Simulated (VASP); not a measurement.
Here is a VASP 6.6.1 calculation.

The input POSCAR:

```
GaReSi
1.0
    3.2103103542      0.0000000000      0.0000000000
    0.0000000000      3.2103103542      0.0000000000
    0.0000000000      0.0000000000      8.1154343491
Ga Si Re
2 2 2
Direct
    0.5000000000      0.0000000000      0.9136582377
    0.0000000000      0.5000000000      0.0863417623
    0.0000000000      0.5000000000      0.4155231367
    0.5000000000      0.0000000000      0.5844768633
    0.0000000000      0.5000000000      0.7287746583
    0.5000000000      0.0000000000      0.2712253417
```

Contents of INCAR.step1:

```
SYSTEM = GaReSi
PREC = Accurate
ENCUT = 520
ISMEAR = 0
SIGMA = 0.01
LREAL = .FALSE.
LASPH = .TRUE.
NELM = 60
NBANDS = 33
GGA = PE
ALGO = Normal
EDIFF = 1E-4
LWAVE = .TRUE.
LCHARG = .FALSE.
```

File INCAR.step2:

```
SYSTEM = GaReSi
PREC = Accurate
ENCUT = 520
EDIFF = 1E-6
ISMEAR = 0
SIGMA = 0.01
LREAL = .FALSE.
LASPH = .TRUE.
NELM = 60
ALGO = Normal
ISIF = 2
LWAVE = .FALSE.
LCHARG = .FALSE.
METAGGA = R2SCAN
LMIXTAU = .TRUE.
NBANDS = 33
ISTART = 1
```

Contents of KPOINTS:

```
regular mesh
0
G
  12 12 6
  0 0 0
```

Potentials or basis: VASP PAW PBE potentials, release 64 (Ga_d, Si, Re).

Run with:

```sh
$ cat potpaw_PBE.64/Ga_d/POTCAR potpaw_PBE.64/Si/POTCAR potpaw_PBE.64/Re/POTCAR > POTCAR
$ cp INCAR.step1 INCAR
$ mpirun -np 1 vasp_std > vasp.out
$ cp INCAR.step2 INCAR
$ mpirun -np 1 vasp_std > vasp.out
```

Question: What does it give for the band gap on the k mesh?

Answer: 0.38 eV (least direct gap 1.01 eV).

Question: Estimate the pressure.

Answer: -4.9 GPa.

Forces on the atoms (eV/Å):
```
Ga   0.000  0.000 -0.090
Ga   0.000  0.000  0.090
Si   0.000  0.000 -0.101
Si   0.000  0.000  0.101
Re   0.000  0.000 -0.005
Re   0.000  0.000  0.005
```

Caveat: the cell stands under tension; the PAW data sets were made with another functional, which shifts forces and pressure a little; spin-orbit coupling is left out, which moves the levels of the heavy elements. A k mesh can miss the band edges.

Run time: the r2SCAN single point behind this (6 atoms in its input) took 9.2 min of wall time on one MPI rank of AMD EPYC 9R45 (Zen 5). The host was shared, so the time is rough.
